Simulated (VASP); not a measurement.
# C8N in VASP: single point with PBE+D3(BJ)

Aim: the single point of C8N with PBE+D3(BJ).

Program: VASP 6.6.1. These are calculated values, not measurements. Logs are shortened: lines on timing, memory, paths and dates and some standing lists are left out, and cuts for length are marked.

### 1 The cell of the first run

The cell holds a slab with vacuum, 18 atoms: a = 4.930 Å, b = 4.413 Å, c = 23.615 Å, α = 90.00°, β = 90.00°, γ = 90.11°.

### 2 Single point, PBE+D3(BJ)

INCAR reads:

```
SYSTEM = C8N
  ALGO = Normal
  DIPOL = 0.5 0.5 0.311
  EDIFF = 1E-6
  ENCUT = 520
  GGA = PE
  IDIPOL = 3
  ISIF = 2
  ISMEAR = 0
  IVDW = 12
  LASPH = .True.
  LCHARG = .False.
  LDIPOL = .True.
  LREAL = Auto
  LWAVE = .False.
  NBANDS = 52
  NELM = 60
  PREC = Accurate
  SIGMA = 0.05
```

KPOINTS reads:

```
k-points
0
Gamma
  6 6 1
  0 0 0
```

POSCAR reads:

```
C8N
1.0
    4.9298867130      0.0000000000      0.0000000000
   -0.0081547558      4.4132984516      0.0000000000
    0.0000000000      0.0000000000     23.6150337471
C N
16 2
Direct
    0.3745684085      0.7405378974      0.1693836241
    0.8745684085      0.7405378974      0.1693836241
    0.1243974091      0.6365956441      0.1924179608
    0.6243974091      0.6365956441      0.1924179608
    0.1240513173      0.4291046681      0.2385492690
    0.6240513173      0.4291046681      0.2385492690
    0.3738803179      0.3251624149      0.2615836057
    0.8738803179      0.3251624149      0.2615836057
    0.3735338584      0.1126520408      0.3077166148
    0.8735338584      0.1126520408      0.3077166148
    0.1233638388      0.0072945126      0.3296949545
    0.6233638388      0.0072945126      0.3296949545
    0.1229920122      0.7810454900      0.3756054437
    0.6229920122      0.7810454900      0.3756054437
    0.3728273188      0.6826774530      0.3944535437
    0.8728273188      0.6826774530      0.3944535437
    0.7478273188      1.4326774530      0.5087874900
    0.7478273188      1.4326774530      0.5553679867
```

Potentials or basis: VASP PAW PBE potentials, release 64 (C, N).

The run is started by

```bash
cat potpaw_PBE.64/C/POTCAR potpaw_PBE.64/N/POTCAR > POTCAR
mpirun -np 1 vasp_std > vasp.out
```

OUTCAR:

```text
SYSTEM = C8N
   EDIFF = 1E-6
   ENCUT = 520
   GGA = PE
   ISIF = 2
   ISMEAR = 0
   IVDW = 12
   LASPH = .True.
   LREAL = Auto
   NELM = 60
   PREC = Accurate
 IVDW          = 12

 ion  position               nearest neighbor table
   1  0.375  0.741  0.169-   3 1.42   4 1.42
   2  0.875  0.741  0.169-   4 1.42   3 1.42
   3  0.124  0.637  0.192-   1 1.42   2 1.42   5 1.42
   4  0.624  0.637  0.192-   2 1.42   1 1.42   6 1.42
   5  0.124  0.429  0.239-   8 1.42   7 1.42   3 1.42
   6  0.624  0.429  0.239-   7 1.42   8 1.42   4 1.42
   7  0.374  0.325  0.262-   6 1.42   5 1.42   9 1.44
   8  0.874  0.325  0.262-   5 1.42   6 1.42  10 1.44
   9  0.374  0.113  0.308-  11 1.42  12 1.42   7 1.44
  10  0.874  0.113  0.308-  12 1.42  11 1.42   8 1.44
  11  0.123  0.007  0.330-   9 1.42  10 1.42  13 1.47
  12  0.623  0.007  0.330-  10 1.42   9 1.42  14 1.47
  13  0.123  0.781  0.376-  15 1.38  16 1.38  11 1.47
  14  0.623  0.781  0.376-  16 1.38  15 1.38  12 1.47
  15  0.373  0.683  0.394-  13 1.38  14 1.38
  16  0.873  0.683  0.394-  14 1.38  13 1.38
  17  0.748  0.433  0.509-  18 1.10
  18  0.748  0.433  0.555-  17 1.10

  Warning from LATTYP: Monoclinic adjustment (A1->A3, A2->A1, A3->A2)!
  LATTYP: Found a simple monoclinic cell.
 ALAT       =     4.4133059856
 B/A-ratio  =     5.3508716196
 C/A-ratio  =     1.1170507391
 COS(beta)  =    -0.0018477658

  Lattice vectors:

 A1 = (  -0.0081547558,   4.4132984516,   0.0000000000)
 A2 = (   0.0000000000,   0.0000000000,  23.6150337471)
 A3 = (   4.9298867130,   0.0000000000,   0.0000000000)

Analysis of symmetry for initial positions (statically):
=====================================================================
 Subroutine PRICEL returns:
 Original cell was already a primitive cell.

 Routine SETGRP: Setting up the symmetry group for a
 simple monoclinic supercell.

 Subroutine GETGRP returns: Found  1 space group operations
 (whereof  1 operations were pure point group operations)
 out of a pool of  4 trial point group operations.

The static configuration has the point symmetry C_1 .

Analysis of symmetry for dynamics (positions and initial velocities):
=====================================================================
 Subroutine PRICEL returns:
 Original cell was already a primitive cell.

 Routine SETGRP: Setting up the symmetry group for a
 simple monoclinic supercell.

 Subroutine GETGRP returns: Found  1 space group operations
 (whereof  1 operations were pure point group operations)
 out of a pool of  4 trial point group operations.

The dynamic configuration has the point symmetry C_1 .

 Subroutine INISYM returns: Found  1 space group operations
 (whereof  1 operations are pure point group operations),
 and found     1 'primitive' translations

----------------------------------------------------------------------------------------

                                     Primitive cell

  volume of cell :     513.7937

  direct lattice vectors                    reciprocal lattice vectors
     4.929886713  0.000000000  0.000000000     0.202844418  0.000374810  0.000000000
    -0.008154756  4.413298452  0.000000000     0.000000000  0.226587894  0.000000000
     0.000000000  0.000000000 23.615033747     0.000000000  0.000000000  0.042345906

  length of vectors
     4.929886713  4.413305986 23.615033747     0.202844764  0.226587894  0.042345906

  position of ions in fractional coordinates (direct lattice)
     0.374568408  0.740537897  0.169383624
     0.874568408  0.740537897  0.169383624
     0.124397409  0.636595644  0.192417961
     0.624397409  0.636595644  0.192417961
     0.124051317  0.429104668  0.238549269
     0.624051317  0.429104668  0.238549269
[... 10 lines left out ...]
     0.747827319  0.432677453  0.508787490
     0.747827319  0.432677453  0.555367987

  ion indices of the primitive-cell ions
   primitive index   ion index
                 1           1
                 2           2
                 3           3
                 4           4
                 5           5
                 6           6
[... 10 lines left out ...]
                17          17
                18          18

----------------------------------------------------------------------------------------

 KPOINTS: k-points

Automatic generation of k-mesh.
 Grid dimensions read from file:
 generate k-points for:    6    6    1

 Generating k-lattice:

  Cartesian coordinates                     Fractional coordinates (reciprocal lattice)
     0.033807403  0.000062468  0.000000000     0.166666667  0.000000000  0.000000000
     0.000000000  0.037764649  0.000000000     0.000000000  0.166666667  0.000000000
     0.000000000  0.000000000  0.042345906     0.000000000  0.000000000  1.000000000

  Length of vectors
     0.033807461  0.037764649  0.042345906

  Shift w.r.t. Gamma in fractional coordinates (k-lattice)
     0.000000000  0.000000000  0.000000000

 Subroutine IBZKPT returns following result:
 ===========================================

 Found     20 irreducible k-points:

 Following reciprocal coordinates:
            Coordinates               Weight
  0.000000  0.000000  0.000000      1.000000
  0.166667  0.000000  0.000000      2.000000
  0.333333 -0.000000  0.000000      2.000000
  0.500000 -0.000000  0.000000      1.000000
  0.000000  0.166667  0.000000      2.000000
  0.166667  0.166667  0.000000      2.000000
[... 12 lines left out ...]
  0.333333  0.500000  0.000000      2.000000
  0.500000  0.500000  0.000000      1.000000
   k-points           NKPTS =     20   k-points in BZ     NKDIM =     20   number of bands    NBANDS=     52
   number of dos      NEDOS =    301   number of ions     NIONS =     18
   total plane-waves  NPLWV = 259200
   dimension x,y,z NGX =    40 NGY =   36 NGZ =  180
   dimension x,y,z NGXF=    80 NGYF=   72 NGZF=  360
   ions per type =              16   2
   NGX,Y,Z   is equivalent  to a cutoff of  13.49, 13.56, 12.67 a.u.
   NGXF,Y,Z  is equivalent  to a cutoff of  26.98, 27.12, 25.34 a.u.
 SYSTEM =  C8N
   PREC   = accura    normal or accurate (medium, high low for compatibility)
   ISTART =      0    job   : 0-new  1-cont  2-samecut
   ICHARG =      2    charge: 1-file 2-atom 10-const
   ISPIN  =      1    spin polarized calculation?
   LNONCOLLINEAR =      F non collinear calculations
   LSORBIT =      F    spin-orbit coupling
   LASPH  =      T    aspherical Exc in radial PAW
   ENCUT  =  520.0 eV  38.22 Ry    6.18 a.u.   9.17  8.21 43.91*2*pi/ulx,y,z
   NELM   =     60;   NELMIN=  2; NELMDL= -5     # of ELM steps
   EDIFF  = 0.1E-05   stopping-criterion for ELM
   LREAL  =      T    real-space projection
   EDIFFG = 0.1E-04   stopping-criterion for IOM
   NSW    =      0    number of steps for IOM
   IBRION =     -1    ionic relax: 0-MD 1-quasi-New 2-CG
   NFREE  =      0    steps in history (QN), initial steepest desc. (CG)
   ISIF   =      2    stress and relaxation
   ISYM   =      2    0-nonsym 1-usesym 2-fastsym
   POTIM  = 0.5000    time-step for ionic-motion
   TEBEG  =    0.0;   TEEND  =   0.0 temperature during run
   PSTRESS=    0.0 pullay stress
   NELECT =      74.0000    total number of electrons
   NUPDOWN=      -1.0000    fix difference up-down
   EMIN   =  10.00;   EMAX   =-10.00  energy-range for DOS
   EFERMI =   0.00;   METHOD = LEGACY
   ISMEAR =     0;   SIGMA  =   0.05  broadening in eV -4-tet -1-fermi 0-gaus
   EFERMI_NEDOS =   21; number of points for ismear=-14 and -15
   IALGO  =     38    algorithm
   IMIX   =      4    mixing-type and parameters
     AMIX     =   0.40;   BMIX     =  1.00
     AMIX_MAG =   1.60;   BMIX_MAG =  1.00
  volume/ion in A,a.u.               =      28.54       192.63
  Fermi-wavevector in a.u.,A,eV,Ry     =   0.858135  1.621641 10.019280  0.736396
  Thomas-Fermi vector in A             =   1.975294
   LORBIT       =      0    0 simple, 1 ext, 2 COOP (PROOUT), +10 PAW based schemes
   GGA     = PE    functional components
   LHFCALC =     F    Hartree Fock is set to
   AEXX    =    0.0000 exact exchange contribution
   IVDW    =    12    specifies the selected vdW correction
   LEPSILON=     F    determine dielectric tensor
   LRPA    =     F    only Hartree local field effects (RPA)
 non-spin polarized calculation
 Gauss-broadening in eV      SIGMA  =   0.05
  energy-cutoff  :      520.00
  volume of cell :      513.79
 maximum number of plane-waves:     13888
 NGX is ok and might be reduce to    40

 dipolmoment           0.000000      0.000000      0.348355 electrons x Angstroem

 number of electron      74.0000000 magnetization

 dipolmoment           0.000000      0.000000     -0.078070 electrons x Angstroem

 Free energy of the ion-electron system (eV)
  ---------------------------------------------------
  ext. energy  EPLUGINS =         0.00000000
  ---------------------------------------------------
  free energy    TOTEN  =      -151.02615172 eV

  energy without entropy =     -151.00318889  energy(sigma->0) =     -151.01467031

 E-fermi :  -2.8254     XC(G=0):  -4.1585

 val. band max:       -2.8272276907   @ k =   0.5000  -0.0000   0.0000
 cond. band min:      -2.8212274334   @ k =   0.5000   0.3333   0.0000
 fundamental gap:      0.0060002573
 Fermi energy:        -2.8254019666

 k-point     1 :       0.0000    0.0000    0.0000
  band No.  band energies     occupation
      1     -25.7648      2.00000
      2     -21.8961      2.00000
      3     -20.7649      2.00000
      4     -19.1261      2.00000
      5     -17.6451      2.00000
      6     -17.6089      2.00000
[... 41 lines left out ...]
     48       2.6496      0.00000
     49       3.0019      0.00000

 k-point     2 :       0.1667    0.0000    0.0000
  band No.  band energies     occupation
      1     -25.7646      2.00000
      2     -21.7731      2.00000
      3     -20.6447      2.00000
      4     -19.0112      2.00000
      5     -18.8827      2.00000
      6     -17.8441      2.00000
[... 928 lines left out ...]
 k-point    20 :       0.5000    0.5000    0.0000
  band No.  band energies     occupation
      1     -25.7607      2.00000
      2     -20.6072      2.00000
      3     -20.5951      2.00000
      4     -19.7197      2.00000
      5     -19.7068      2.00000
      6     -18.2615      2.00000
[... 41 lines left out ...]
     48       4.2730      0.00000
     49       4.8219      0.00000
 [bands above 49 left out]

------------------------ aborting loop because EDIFF is reached ----------------------------------------

 vacuum level on the upper side and lower side of the slab       (xc-potential included)        -0.473         0.155

 Edisp (eV)   -1.96885

 E8    (eV) :    -0.5772

  FORCE on cell =-STRESS in cart. coord.  units (eV):
  Direction    XX          YY          ZZ          XY          YZ          ZX
  --------------------------------------------------------------------------------------
  -------------------------------------------------------------------------------------
  Total       2.56237    -0.16750     1.99056     0.07649    -0.22424    -0.13848
  in kB       7.99032    -0.52233     6.20723     0.23851    -0.69926    -0.43182
  external pressure =        4.56 kB  Pullay stress =        0.00 kB

 VOLUME and BASIS-vectors are now :
 -----------------------------------------------------------------------------
  energy-cutoff  :      520.00
  volume of cell :      513.79
      direct lattice vectors                 reciprocal lattice vectors
     4.929886713  0.000000000  0.000000000     0.202844418  0.000374810  0.000000000
    -0.008154756  4.413298452  0.000000000     0.000000000  0.226587894  0.000000000
     0.000000000  0.000000000 23.615033747     0.000000000  0.000000000  0.042345906

 POSITION                                       TOTAL-FORCE (eV/Angst)
 -----------------------------------------------------------------------------------
      1.84054      3.26821      4.00000        -0.022635     -1.159456      1.517061
      4.30548      3.26821      4.00000         0.024635     -1.166920      1.518515
      0.60807      2.80949      4.54396         0.002721      1.840540     -2.277093
      3.07302      2.80949      4.54396        -0.002899      1.875477     -2.318757
      0.60806      1.89377      5.63335         0.002221     -0.836310      0.985074
      3.07300      1.89377      5.63335         0.003194     -0.840042      0.983437
[... 10 lines left out ...]
      3.68318      1.90953     12.01503        -0.096763     -0.055322     -2.211533
      3.68318      1.90953     13.11503         0.032501      0.027423      2.171949
 -----------------------------------------------------------------------------------
    total drift:                                0.003169     -0.003495      0.018860

  FREE ENERGIE OF THE ION-ELECTRON SYSTEM (eV)
  ---------------------------------------------------
  free  energy   TOTEN  =      -152.9950057042 eV

  energy  without entropy=     -152.9720428776  energy(sigma->0) =     -152.98352429

 vacuum level on the upper side and lower side of the slab         2.733         3.378
```

Run time: 9.7 min. Hardware: 1 thread of Intel Xeon 6975P-C (Granite Rapids), shared host; peak memory 0.71 GiB.

What came out:

| Quantity | Value |
| --- | --- |
| Free energy | -152.9950 eV |
| Largest force | 2.982 eV/Å |
| Band gap on the k mesh | zero (bands 37 and 38 overlap by 0.06 eV) |
| Dispersion energy per atom | -0.109 eV |

Forces on the atoms (eV/Å):
```
C   -0.023 -1.159  1.517
C    0.025 -1.167  1.519
C    0.003  1.841 -2.277
C   -0.003  1.875 -2.319
C    0.002 -0.836  0.985
C    0.003 -0.840  0.983
C    0.004  0.154 -0.206
C    0.001  0.160 -0.206
C   -0.045 -0.036  0.008
C    0.035 -0.019 -0.004
C   -0.034  0.053 -0.069
C    0.038  0.007 -0.022
C    0.008  0.094 -0.082
C   -0.013 -0.185  0.224
C   -0.122 -0.075  0.173
C    0.185  0.162 -0.185
N   -0.097 -0.055 -2.212
N    0.033  0.027  2.172
```

Levels at points of the mesh, in eV from the Fermi level:
| k point | band 35 | band 36 | band 37 | band 38 | band 39 | band 40 |
| --- | --- | --- | --- | --- | --- | --- |
| (0.00, 0.00, 0.00) | -0.61 | -0.31 | -0.08 | 0.31 | 0.50 | 1.05 |
| (0.50, 0.00, 0.00) | -1.85 | -0.21 | -0.15 | -0.03 | 0.00 | 2.59 |
| (0.00, 0.50, 0.00) | -0.59 | -0.31 | -0.02 | 0.38 | 0.39 | 0.98 |
| (0.50, 0.50, 0.00) | -1.01 | -0.15 | -0.10 | 0.01 | 0.03 | 2.21 |

Caveat: the standard files for N, O and F lose accuracy on very short bonds.
